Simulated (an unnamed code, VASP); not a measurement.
SrTiO3 in VASP and in the unnamed code

File POSCAR:

```
SrTiO3
1.0
    4.0631255616      0.0000000000      0.0000000000
    0.0000000000      4.0631255616      0.0000000000
    0.0000000000      0.0000000000      3.8235624554
Sr Ti O
1 1 3
Direct
    0.0000000000      0.0000000000      0.0000000000
    0.5000000000      0.5000000000      0.5000000000
    0.5000000000      0.5000000000      0.0000000000
    0.5000000000      0.0000000000      0.5000000000
    0.0000000000      0.5000000000      0.5000000000
```

The input INCAR.step1:

```
  PREC = Accurate
  ENCUT = 520
  ISMEAR = 0
  SIGMA = 0.01
  LREAL = False
  LASPH = True
  NELM = 150
  MAGMOM = 0 0 0 0 0 0 0 0 0 0 0 0 0 0 0
  LSORBIT = True
  GGA_COMPAT = False
  LMAXMIX = 4
  NBANDS = 55
  GGA = PE
  ALGO = Normal
  EDIFF = 1E-4
  LWAVE = True
  LCHARG = False
```

The input INCAR.step2:

```
  PREC = Accurate
  ENCUT = 520
  EDIFF = 1E-6
  ISMEAR = 0
  SIGMA = 0.01
  LREAL = False
  LASPH = True
  NELM = 150
  ALGO = Normal
  ISIF = 2
  LWAVE = False
  LCHARG = False
  MAGMOM = 0 0 0 0 0 0 0 0 0 0 0 0 0 0 0
  LORBIT = 11
  LSORBIT = True
  GGA_COMPAT = False
  LORBMOM = True
  LMAXMIX = 4
  METAGGA = R2SCAN
  LMIXTAU = True
  NBANDS = 55
  ISTART = 1
```

KPOINTS

```
Automatic mesh
0
Gamma
  6 6 6
```

Input for the unnamed code:

```yaml
crystal:
  lattice:
    - [4.0631255616, 0.0, 0.0]
    - [0.0, 4.0631255616, 0.0]
    - [0.0, 0.0, 3.8235624554]
  atoms:
    - { symbol: Sr, position: [0.0, 0.0, 0.0] }
    - { symbol: Ti, position: [0.5, 0.5, 0.5] }
    - { symbol: O, position: [0.5, 0.5, 0.0] }
    - { symbol: O, position: [0.5, 0.0, 0.5] }
    - { symbol: O, position: [0.0, 0.5, 0.5] }
kpoints:
  mp_grid: { grid: [6, 6, 6] }
  band_path:
    path: [[0.0, 0.0, 0.0], [0.0, 0.5, 0.0], [0.5, 0.5, 0.0], [0.5, 0.5, 0.5]]
    npoints: 1
hamiltonian:
  xc: r2scan
scf:
  occupations: { method: fixed }
  n_extra_bands: 10
magnetization:
  noncollinear: true
  spin_orbit: true
output:
  forces: true
  stress: true
  eigenvalues: true
```

Change from the starting cell: epitaxial_xy strain +4.0%.

Alike in both runs: task single point; functional r2SCAN; k mesh 6 × 6 × 6; non-collinear spin, spin-orbit coupling.

```csv
,VASP,unnamed code
version,VASP 6.6.1,unnamed code
potentials or method,"VASP PAW PBE potentials, release 64 (Sr_sv, Ti_sv, O)","plane waves, PAW"
plane-wave cutoff (eV),520,500
occupations,"gaussian, width 0.01 eV",fixed
valence electrons in the cell,40,40
```

|  | VASP | unnamed code | unnamed code less VASP |
| --- | --- | --- | --- |
| pressure (GPa) | -7.8 | -8.6 | -0.77 |
| traceless stress, the component that is largest in VASP (GPa) | 8.76 | 8.57 | -0.187 |

VASP's potentials were made for PBE, not for r2SCAN.

Time and hardware:

- unnamed code: 7.8 s of wall time on 1 NVIDIA H100 GPU, with 2 threads of an AMD EPYC 7R13 (Zen 3).

Each time is that of a single run on a shared host, so it is rough. A run may also have computed things that aren't shown. The unnamed code was a development build. These times show the scale of the cost.
